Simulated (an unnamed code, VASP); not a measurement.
**One calculation of CdTe, two programs**

The input POSCAR:

```
CdTe
1.0
   -0.0793736101      3.2799012452      3.2799012452
    3.2799012452     -0.0793736101      3.2799012452
    3.2005276351      3.2005276351      0.0000000000
Cd Te
1 1
Direct
   -0.0047654386     -0.0047654386      0.0047654386
    0.2547654386      0.2547654386      0.2452345614
```

INCAR.step1

```
PREC = Accurate
ENCUT = 520
EDIFF = 1E-5
ISMEAR = 0
SIGMA = 0.01
LREAL = F
LASPH = T
NELM = 60
ALGO = Normal
ISIF = 2
LWAVE = T
LCHARG = F
NBANDS = 16
GGA = PE
```

The input INCAR.step2:

```
PREC = Accurate
ENCUT = 520
EDIFF = 1E-6
ISMEAR = 0
SIGMA = 0.01
LREAL = F
LASPH = T
NELM = 60
ALGO = Normal
ISIF = 2
LWAVE = F
LCHARG = F
GGA = PE
LHFCALC = T
HFSCREEN = 0.2079
PRECFOCK = Normal
NBANDS = 16
ISTART = 1
```

The input KPOINTS:

```
regular mesh
0
Gamma
  4 4 4
```

Input for the unnamed code:

```yaml
crystal:
  lattice:
    - [-0.0793736101, 3.2799012452, 3.2799012452]
    - [3.2799012452, -0.0793736101, 3.2799012452]
    - [3.2005276351, 3.2005276351, 0.0]
  atoms:
    - { symbol: Cd, position: [-0.0047654386, -0.0047654386, 0.0047654386] }
    - { symbol: Te, position: [0.2547654386, 0.2547654386, 0.2452345614] }
kpoints:
  mp_grid: { grid: [4, 4, 4] }
  band_path:
    path:
      - [0.0, 0.0, 0.0]
      - [-0.5, -0.5, 0.0]
      - [-0.375, -0.375, 0.25]
      - [-0.375, 0.0, 0.375]
      - [0.0, 0.0, 0.5]
      - [-0.5, -0.25, 0.25]
    npoints: 1
hamiltonian:
  xc: hse06
scf:
  occupations: { method: fixed }
  n_extra_bands: 4
output:
  forces: true
  stress: true
  eigenvalues: true
  write_density: true
  write_potential: true
  elf: true
  volumetric_format: npy
```

Change from the starting cell: shear_xy strain -4.8%.

Alike in both runs: task single point; functional HSE06; k mesh 4 × 4 × 4; no spin polarisation.

```csv
,VASP,unnamed code
version,VASP 6.6.1,unnamed code
potentials or method,"VASP PAW PBE potentials, release 64 (Cd, Te)","plane waves, PAW"
plane-wave cutoff (eV),520,420
occupations,"gaussian, width 0.01 eV",fixed
valence electrons in the cell,18,36
```

```tsv
	VASP	unnamed code	unnamed code less VASP
gap on the k mesh at the Fermi level (eV)	1.30	1.38	+0.083
pressure (GPa)	0.2	0.2	+0.03
traceless stress, the component that is largest in VASP (GPa)	0.97	0.97	+0.001
rms of the force components (eV/Å)	0.005	0.005	-0.0001
```

Atom by atom the forces differ by 0.000 eV/Å (rms over components). VASP's potentials hold 18 valence electrons a cell and the unnamed code's 36, so a difference there can come from the potentials and not from the codes. The unnamed code's warnings: stress exchange threshold loose, stress scf threshold loose.

The k mesh is coarse, so the values compare programs but aren't converged. Neither program's run includes spin-orbit coupling.

Cost of the runs:

- unnamed code: 14 s of wall time on 4 threads of an Intel Xeon 6975P-C (Granite Rapids), started by `dft run input.yaml --threads 4 --pin off --max-ram 4608MiB --backend cpu --events-out ev --progress --plain --runs-dir out`.

Each run was timed once on a host shared with other jobs, which can slow it. A run may also have computed things that aren't shown. The unnamed code was a development build. These times show the scale of the cost.
